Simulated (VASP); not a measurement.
# Fe (Fm-3m) in VASP: further runs

The runs below take Fe through single point, with PBE.

Program: VASP 6.6.1. These are calculated values, not measurements. Logs are shortened: lines on timing, memory, paths and dates and some standing lists are left out, and cuts for length are marked.

### Step 1. The cell of the first run

The structure is cubic, space group Fm-3m (No. 225). Conventional cell: a = 3.591 Å, b = 3.591 Å, c = 3.591 Å, α = 90.00°, β = 90.00°, γ = 90.00°. Fe (site symmetry m-3m) has 12 Fe at 2.54 Å within 3.4 Å.

This isn't the form of Fe at room conditions, which is bcc.

### Step 2. Single point, PBE, collinear spin, ferromagnetic start

INCAR reads:

```
SYSTEM = Fe
  PREC = Accurate
  ENCUT = 520
  EDIFF = 1E-7
  ISMEAR = -1
  SIGMA = 0.1
  LREAL = .False.
  LASPH = .True.
  NELM = 150
  ALGO = Normal
  ISIF = 2
  LWAVE = .False.
  LCHARG = .False.
  ISPIN = 2
  MAGMOM = 2.69 2.69
  LORBIT = 11
  LMAXMIX = 4
  GGA = PE
  NBANDS = 19
```

KPOINTS reads:

```
Automatic mesh
0
Gamma
  14 14 7
  0 0 0
```

POSCAR reads:

```
Fe
1.0
    0.0000000000      1.7955000000      1.7955000000
    1.7955000000      0.0000000000      1.7955000000
    3.5910000000      3.5910000000      0.0000000000
Fe
2
Direct
    0.0000000000      0.0000000000      0.0000000000
    0.0000000000      0.0000000000      0.5000000000
```

Potentials or basis: VASP PAW PBE potentials, release 64 (Fe).

Run with:

```bash
cat potpaw_PBE.64/Fe/POTCAR > POTCAR
mpirun -np 1 vasp_std > vasp.out
```

OUTCAR:

```text
SYSTEM = Fe
   PREC = Accurate
   ENCUT = 520
   EDIFF = 1E-7
   ISMEAR = -1
   LREAL = .False.
   LASPH = .True.
   NELM = 150
   ISIF = 2
   ISPIN = 2
   LORBIT = 11
   GGA = PE

 ion  position               nearest neighbor table
   1  0.000  0.000  0.000-   2 2.54   2 2.54   2 2.54   2 2.54   2 2.54   2 2.54
   2  0.000  0.000  0.500-   1 2.54   1 2.54   1 2.54   1 2.54   1 2.54   1 2.54

  LATTYP: Found a trigonal (rhomboedric) cell.
 ALAT       =     4.3980588332
 COS(alpha) =     0.8333333333

  Lattice vectors:

 A1 = (   3.5910000000,   1.7955000000,  -1.7955000000)
 A2 = (   1.7955000000,   1.7955000000,  -3.5910000000)
 A3 = (   1.7955000000,   3.5910000000,  -1.7955000000)

Analysis of symmetry for initial positions (statically):
=====================================================================
 Subroutine PRICEL returns following result:

  LATTYP: Found a face centered cubic cell.
 ALAT       =     3.5910000000

  Lattice vectors:

 A1 = (   0.0000000000,   1.7955000000,   1.7955000000)
 A2 = (   1.7955000000,   0.0000000000,   1.7955000000)
 A3 = (   1.7955000000,   1.7955000000,   0.0000000000)

   2 primitive cells build up your supercell.

 Routine SETGRP: Setting up the symmetry group for a
 trigonal (rhombohedral) supercell.

 Subroutine GETGRP returns: Found 12 space group operations
 (whereof 12 operations were pure point group operations)
 out of a pool of 12 trial point group operations.

The static configuration has the point symmetry D_3d.

Analysis of symmetry for dynamics (positions and initial velocities):
=====================================================================
 Subroutine PRICEL returns following result:

  LATTYP: Found a face centered cubic cell.
 ALAT       =     3.5910000000

  Lattice vectors:

 A1 = (   0.0000000000,   1.7955000000,   1.7955000000)
 A2 = (   1.7955000000,   0.0000000000,   1.7955000000)
 A3 = (   1.7955000000,   1.7955000000,   0.0000000000)

   2 primitive cells build up your supercell.

 Routine SETGRP: Setting up the symmetry group for a
 trigonal (rhombohedral) supercell.

 Subroutine GETGRP returns: Found 12 space group operations
 (whereof 12 operations were pure point group operations)
 out of a pool of 12 trial point group operations.

The dynamic configuration has the point symmetry D_3d.

Analysis of structural, dynamic, and magnetic symmetry:
=====================================================================
 Subroutine PRICEL returns following result:

  LATTYP: Found a face centered cubic cell.
 ALAT       =     3.5910000000

  Lattice vectors:

 A1 = (   0.0000000000,   1.7955000000,   1.7955000000)
 A2 = (   1.7955000000,   0.0000000000,   1.7955000000)
 A3 = (   1.7955000000,   1.7955000000,   0.0000000000)

   2 primitive cells build up your supercell.

 Routine SETGRP: Setting up the symmetry group for a
 trigonal (rhombohedral) supercell.

 Subroutine GETGRP returns: Found 12 space group operations
 (whereof 12 operations were pure point group operations)
 out of a pool of 12 trial point group operations.

The overall configuration has the point symmetry D_3d.

 Subroutine INISYM returns: Found 12 space group operations
 (whereof 12 operations are pure point group operations),
 and found     2 'primitive' translations

----------------------------------------------------------------------------------------

                                     Primitive cell

  volume of cell :      11.5767

  direct lattice vectors                    reciprocal lattice vectors
     0.000000000  1.795500000  1.795500000    -0.278473963  0.278473963  0.278473963
     1.795500000  0.000000000  1.795500000     0.278473963 -0.278473963  0.278473963
     1.795500000  1.795500000  0.000000000     0.278473963  0.278473963 -0.278473963

  length of vectors
     2.539220451  2.539220451  2.539220451     0.482331052  0.482331052  0.482331052

  position of ions in fractional coordinates (direct lattice)
     0.000000000  0.000000000  0.000000000

  ion indices of the primitive-cell ions
   primitive index   ion index
                 1           1

----------------------------------------------------------------------------------------

 KPOINTS: Automatic mesh

Automatic generation of k-mesh.
 Grid dimensions read from file:
 generate k-points for:   14   14    7

 Generating k-lattice:

  Cartesian coordinates                     Fractional coordinates (reciprocal lattice)
    -0.019890997  0.019890997  0.019890997     0.071428571  0.000000000  0.000000000
     0.019890997 -0.019890997  0.019890997     0.000000000  0.071428571  0.000000000
     0.019890997  0.019890997 -0.019890997     0.000000000  0.000000000  0.142857143

  Length of vectors
     0.034452218  0.034452218  0.034452218

  Shift w.r.t. Gamma in fractional coordinates (k-lattice)
     0.000000000  0.000000000  0.000000000

 -----------------------------------------------------------------------------
|                                                                             |
|           W    W    AA    RRRRR   N    N  II  N    N   GGGG   !!!           |
|           W    W   A  A   R    R  NN   N  II  NN   N  G    G  !!!           |
|           W    W  A    A  R    R  N N  N  II  N N  N  G       !!!           |
|           W WW W  AAAAAA  RRRRR   N  N N  II  N  N N  G  GGG   !            |
|           WW  WW  A    A  R   R   N   NN  II  N   NN  G    G                |
|           W    W  A    A  R    R  N    N  II  N    N   GGGG   !!!           |
|                                                                             |
|     Your reciprocal lattice and k-lattice belong to different lattice       |
|     classes:                                                                |
|                                                                             |
|        The reciprocal lattice is rhombohedral (trigonal),                   |
|        whereas your k-lattice is body-centered cubic.                       |
|                                                                             |
|     Results are often still useful ...                                      |
|                                                                             |
 -----------------------------------------------------------------------------

 Subroutine IBZKPT returns following result:
 ===========================================

 Found    144 irreducible k-points:

 Following reciprocal coordinates:
            Coordinates               Weight
  0.000000  0.000000  0.000000      1.000000
  0.071429  0.000000  0.000000      6.000000
  0.142857  0.000000  0.000000      6.000000
  0.214286  0.000000  0.000000      6.000000
  0.285714  0.000000  0.000000      6.000000
  0.357143  0.000000  0.000000      6.000000
[... 16 lines left out ...]
  0.214286  0.142857  0.000000     12.000000
  0.285714  0.142857  0.000000     12.000000
 [... further k-points ...]
   k-points           NKPTS =    144   k-points in BZ     NKDIM =    144   number of bands    NBANDS=     19
   number of dos      NEDOS =    301   number of ions     NIONS =      2
   total plane-waves  NPLWV =  16000
   dimension x,y,z NGX =    20 NGY =   20 NGZ =   40
   dimension x,y,z NGXF=    40 NGYF=   40 NGZF=   80
   ions per type =               2
   NGX,Y,Z   is equivalent  to a cutoff of  13.09, 13.09, 13.09 a.u.
   NGXF,Y,Z  is equivalent  to a cutoff of  26.19, 26.19, 26.19 a.u.
 SYSTEM =  Fe
   PREC   = accura    normal or accurate (medium, high low for compatibility)
   ISTART =      0    job   : 0-new  1-cont  2-samecut
   ICHARG =      2    charge: 1-file 2-atom 10-const
   ISPIN  =      2    spin polarized calculation?
   LNONCOLLINEAR =      F non collinear calculations
   LSORBIT =      F    spin-orbit coupling
   LASPH  =      T    aspherical Exc in radial PAW
   ENCUT  =  520.0 eV  38.22 Ry    6.18 a.u.   4.72  4.72  9.44*2*pi/ulx,y,z
   NELM   =    150;   NELMIN=  2; NELMDL= -5     # of ELM steps
   EDIFF  = 0.1E-06   stopping-criterion for ELM
   LREAL  =      F    real-space projection
   EDIFFG = 0.1E-05   stopping-criterion for IOM
   NSW    =      0    number of steps for IOM
   IBRION =     -1    ionic relax: 0-MD 1-quasi-New 2-CG
   NFREE  =      0    steps in history (QN), initial steepest desc. (CG)
   ISIF   =      2    stress and relaxation
   ISYM   =      2    0-nonsym 1-usesym 2-fastsym
   POTIM  = 0.5000    time-step for ionic-motion
   TEBEG  =    0.0;   TEEND  =   0.0 temperature during run
   PSTRESS=    0.0 pullay stress
   NELECT =      16.0000    total number of electrons
   NUPDOWN=      -1.0000    fix difference up-down
   EMIN   =  10.00;   EMAX   =-10.00  energy-range for DOS
   EFERMI =   0.00;   METHOD = LEGACY
   ISMEAR =    -1;   SIGMA  =   0.10  broadening in eV -4-tet -1-fermi 0-gaus
   EFERMI_NEDOS =   21; number of points for ismear=-14 and -15
   IALGO  =     38    algorithm
   IMIX   =      4    mixing-type and parameters
     AMIX     =   0.40;   BMIX     =  1.00
     AMIX_MAG =   1.60;   BMIX_MAG =  1.00
  volume/ion in A,a.u.               =      11.58        78.12
  Fermi-wavevector in a.u.,A,eV,Ry     =   1.447358  2.735111 28.502115  2.094846
  Thomas-Fermi vector in A             =   2.565322
   LORBIT       =     11    0 simple, 1 ext, 2 COOP (PROOUT), +10 PAW based schemes
   GGA     = PE    functional components
   LHFCALC =     F    Hartree Fock is set to
   AEXX    =    0.0000 exact exchange contribution
   IVDW    =     0    specifies the selected vdW correction
   LEPSILON=     F    determine dielectric tensor
   LRPA    =     F    only Hartree local field effects (RPA)
 spin polarized calculation
  energy-cutoff  :      520.00
  volume of cell :       23.15
 maximum number of plane-waves:       636
   NGX =  9   NGY =  9   NGZ = 19

 number of electron      16.0000001 magnetization       4.8797967

 Free energy of the ion-electron system (eV)
  ---------------------------------------------------
  ext. energy  EPLUGINS =         0.00000000
  ---------------------------------------------------
  free energy    TOTEN  =       -16.19988436 eV

  energy without entropy =      -16.10403947  energy(sigma->0) =      -16.15196192

 E-fermi :   5.7735     XC(G=0): -12.9986

 val. band max:        5.7713551413   @ k =  -0.0714   0.0000   0.1429
 cond. band min:       5.7820633651   @ k =   0.3571   0.0000   0.0000
 fundamental gap:      0.0107082238
 Fermi energy:         5.7735498136

 spin component 1

 k-point     1 :       0.0000    0.0000    0.0000
  band No.  band energies     occupation
      1      -2.7264      1.00000
      2       0.8474      1.00000
      3       3.2287      1.00000
      4       3.2287      1.00000
      5       3.4069      1.00000
      6       3.4069      1.00000
[... 11 lines left out ...]
     18      32.2503      0.00000
     19      32.2503      0.00000
[... 485 lines left out ...]
 k-point    24 :       0.2857    0.1429    0.0000
  band No.  band energies     occupation
      1      -0.2071      1.00000
      2       1.6416      1.00000
      3       2.3922      1.00000
      4       2.6519      1.00000
      5       2.9164      1.00000
      6       3.5024      1.00000
[... 11 lines left out ...]
     18      26.5289      0.00000
     19      29.5785      0.00000

 [... further k-points ...]

 spin component 2

 k-point     1 :       0.0000    0.0000    0.0000
  band No.  band energies     occupation
      1      -2.4840      1.00000
      2       2.1749      1.00000
      3       5.6129      0.83286
      4       5.6130      0.83277
      5       5.6130      0.83277
      6       5.6426      0.78746
[... 11 lines left out ...]
     18      32.6303      0.00000
     19      32.6303      0.00000
[... 485 lines left out ...]
 k-point    24 :       0.2857    0.1429    0.0000
  band No.  band energies     occupation
      1       0.1428      1.00000
      2       2.6692      1.00000
      3       4.1876      1.00000
      4       4.5980      0.99999
      5       4.9989      0.99957
      6       5.9084      0.20613
[... 11 lines left out ...]
     18      27.1442      0.00000
     19      30.0872      0.00000

 [... further k-points ...]

------------------------ aborting loop because EDIFF is reached ----------------------------------------

  FORCE on cell =-STRESS in cart. coord.  units (eV):
  Direction    XX          YY          ZZ          XY          YZ          ZX
  --------------------------------------------------------------------------------------
  -------------------------------------------------------------------------------------
  Total        0.6743952      0.6743952      0.6743952     -0.0000149      0.0000149      0.0000149
  in kB       46.6668896     46.6668896     46.6668896     -0.0010341      0.0010341      0.0010341
  external PRESSURE =      46.6668896 kB  Pullay stress =       0.0000000 kB

 VOLUME and BASIS-vectors are now :
 -----------------------------------------------------------------------------
  energy-cutoff  :      520.00
  volume of cell :       23.15
      direct lattice vectors                 reciprocal lattice vectors
     0.000000000  1.795500000  1.795500000    -0.278473963  0.278473963  0.278473963
     1.795500000  0.000000000  1.795500000     0.278473963 -0.278473963  0.278473963
     3.591000000  3.591000000  0.000000000     0.139236981  0.139236981 -0.139236981

 POSITION                                       TOTAL-FORCE (eV/Angst)
 -----------------------------------------------------------------------------------
      0.00000      0.00000      0.00000         0.000000     -0.000000      0.000000
      1.79550      1.79550      0.00000         0.000000      0.000000     -0.000000
 -----------------------------------------------------------------------------------
    total drift:                               -0.000000     -0.000000     -0.000000

  FREE ENERGIE OF THE ION-ELECTRON SYSTEM (eV)
  ---------------------------------------------------
  free  energy   TOTEN  =       -16.1998843625 eV

  energy  without entropy=      -16.1040394679  energy(sigma->0) =      -16.15196192

 total charge

# of ion       s       p       d       tot
------------------------------------------
    1        0.487   0.528   6.216   7.231
    2        0.487   0.528   6.216   7.231
--------------------------------------------------
tot          0.974   1.056  12.433  14.463

 magnetization (x)

# of ion       s       p       d       tot
------------------------------------------
    1       -0.017  -0.047   2.496   2.431
    2       -0.017  -0.047   2.496   2.431
--------------------------------------------------
tot         -0.034  -0.094   4.991   4.863
```

Wall time 2.8 min (1 thread of AMD EPYC 9R45 (Zen 5), shared host); peak memory 0.19 GiB.

Results:

```
Free energy                                           : -16.1999 eV
Pressure                                              : 4.7 GPa
Net moment                                            : 4.88 μB per cell
Site moments                                          : Fe +2.43 μB
Valence electrons inside the program's atomic spheres : Fe 7.23
```

Caveat: the cell stands under pressure.

[end of part 1 of 2]
